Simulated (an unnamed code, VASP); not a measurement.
## One calculation of SnO2, two programs

```
Sn O
1.0
     0.00000    2.53347    2.53347
     2.53347    0.00000    2.53347
     2.53347    2.53347    0.00000
Sn O
1 2
Cartesian
  0.0000 0.0000 0.0000
  1.2667 1.2667 1.2667
  3.8002 3.8002 3.8002
```

Alike in both runs: task single point; functional PBE-based screened hybrid with a share of 0.3 of exact exchange and HFSCREEN = 0.5; k mesh 4 × 4 × 4; no spin polarisation.

|  | VASP | unnamed code |
| --- | --- | --- |
| version | VASP 6.6.1 | unnamed code |
| potentials or method | VASP PAW PBE potentials, release 64 (Sn_d, O_h) | plane waves |
| plane-wave cutoff (eV) | 1000 | 420 |
| occupations | gaussian, width 0.01 eV | fixed |
| valence electrons in the cell | 26 | 26 |

|  | VASP | unnamed code | unnamed code less VASP |
| --- | --- | --- | --- |
| gap on the k mesh at the Fermi level (eV) | 1.28 | 1.29 | +0.009 |

VASP's potentials were made for PBE, not for PBE-based screened hybrid. The unnamed code's warnings: stress exchange threshold loose, stress scf threshold loose.

The k mesh is coarse, so the values compare programs but aren't converged.

Time and hardware:

|  | VASP | unnamed code |
| --- | --- | --- |
| wall time | not given | 6.6 s |
| run on | 1 core | 4 threads |
| processor | Intel Xeon 6975P-C (Granite Rapids) | Arm Neoverse N1 |
| launch command | `mpirun -np 1 vasp_std > vasp.out` | `dft run input.yaml --threads 4 --pin off --max-ram 3686MiB --backend cpu --events-out ev --progress --plain --runs-dir out` |

Each time is that of a single run on a shared host, so it is rough. A time includes anything else that the run computed. The unnamed code was a development build.
